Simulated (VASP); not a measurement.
Input of a VASP 6.6.1 run:

File INCAR:

```
SYSTEM = CsBr
PREC = Accurate
ENCUT = 400
EDIFF = 1E-6
ISMEAR = -1
SIGMA = 0.039
LREAL = .False.
LASPH = .True.
NELM = 120
ALGO = Normal
ISIF = 2
LWAVE = .False.
LCHARG = .False.
GGA = PE
NBANDS = 78
GGA_COMPAT = .False.
```

File KPOINTS:

```
Automatic mesh
0
Gamma
  2 2 2
  0 0 0
```

Contents of POSCAR:

```
CsBr
1.0
    8.6392009876      0.0000000000      0.0000000000
    0.0000000000      8.6392009876      0.0000000000
    0.0000000000      0.0000000000      8.6392009876
Cs Br
8 8
Direct
    0.0007641910     -0.0025566022     -0.0022296043
    0.0023310026      0.0020785487      0.4977247324
   -0.0009800675      0.5011425254     -0.0011840215
    0.0044692791      0.4991063417      0.4999274824
    0.4968690978      0.0002468978      0.0004793267
    0.5004874879     -0.0017767847      0.5032301027
    0.5021193518      0.5007086889     -0.0010625983
    0.4989853814      0.4992694355      0.5003111985
    0.2456612600      0.2502141116      0.2520344188
    0.2465282383      0.2527674727      0.7528465896
    0.2499045922      0.7501491179      0.2453799840
    0.2530359003      0.7490260974      0.7518461498
    0.7487318572      0.2515524298      0.2493774601
    0.7466123325      0.2460103664      0.7465029474
    0.7504008773      0.7489553732      0.2515386554
    0.7506039053      0.7561759484      0.7491477521
```

Potentials or basis: VASP PAW PBE potentials, release 64 (Cs_sv, Br).

Run with:

```console
$ cat potpaw_PBE.64/Cs_sv/POTCAR potpaw_PBE.64/Br/POTCAR > POTCAR
$ mpirun -np 1 vasp_std > vasp.out
```

**Question.** Estimate the band gap on the k mesh.

**Answer.** 4.42 eV.

**Question.** Predict the pressure.

**Answer.** 0.7 GPa.

**Question.** Predict the largest force.

**Answer.** 0.083 eV/Å.

Forces on the atoms (eV/Å):
```
Cs  -0.038  0.038  0.020
Cs  -0.027 -0.025  0.005
Cs  -0.014 -0.020  0.010
Cs  -0.066  0.030 -0.001
Cs   0.037  0.018  0.024
Cs  -0.008  0.018 -0.049
Cs  -0.006 -0.011  0.014
Cs   0.030  0.002 -0.015
Br   0.051  0.004 -0.023
Br   0.029 -0.030 -0.016
Br   0.007 -0.010  0.052
Br  -0.027  0.012 -0.040
Br   0.001 -0.020 -0.006
Br   0.028  0.064  0.029
Br  -0.004  0.015 -0.009
Br   0.009 -0.082  0.006
```

Caveat: the atoms stand as in a frame of molecular dynamics; spin-orbit coupling is left out, which moves the levels of the heavy elements. A hybrid or GW would open this gap; PBE tends to underestimate it.

The PBE single point behind this (16 atoms in its input) needed 5 min (wall time) on one MPI rank of virtual AMD Turin. The host was shared with other jobs, which can slow a run.
